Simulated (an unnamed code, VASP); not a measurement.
## InPd: VASP beside the unnamed code

```
In Pd
1.0
     3.23779    0.00000    0.00000
     0.00000    3.23779    0.00000
     0.00000    0.00000    3.23779
In Pd
1 1
Cartesian
  0.0000 0.0000 0.0000
  1.6189 1.6189 1.6189
```

Alike in both runs: task single point; functional PBE; k mesh 14 × 14 × 14; occupations gaussian, width 0.1 eV; no spin polarisation.

```csv
,VASP,unnamed code
version,VASP 6.6.1,unnamed code
potentials or method,"VASP PAW PBE potentials, release 64 (In_d, Pd), cutoff 520 eV","scalar-relativistic, plane waves, PAW"
valence electrons in the cell,23,31
```

```csv
,VASP,unnamed code,unnamed code less VASP
gap on the k mesh at the Fermi level (eV),none,none,-
pressure (GPa),8.3,8.2,-0.08
```

A gap of «none» marks a metal or a gap that the smearing closes. VASP's potentials hold 23 valence electrons a cell and the unnamed code's 31, so a difference there can come from the potentials and not from the codes.

Cost of the runs:

|  | VASP | unnamed code |
| --- | --- | --- |
| wall time | not given | 1.9 s |
| run on | 1 core | 1 thread |
| processor | Intel Xeon 8259CL | Intel Xeon 6975P-C (Granite Rapids) |
| launch command | `mpirun -np 1 vasp_std > vasp.out` | `dft run input.yaml --threads 1 --pin off --max-ram 2560MiB --backend cpu --events-out ev --progress --plain --runs-dir out` |

Each run was timed once on a host shared with other jobs, which can slow it. A run may also have computed things that aren't shown. The unnamed code was a development build. These times show the scale of the cost.
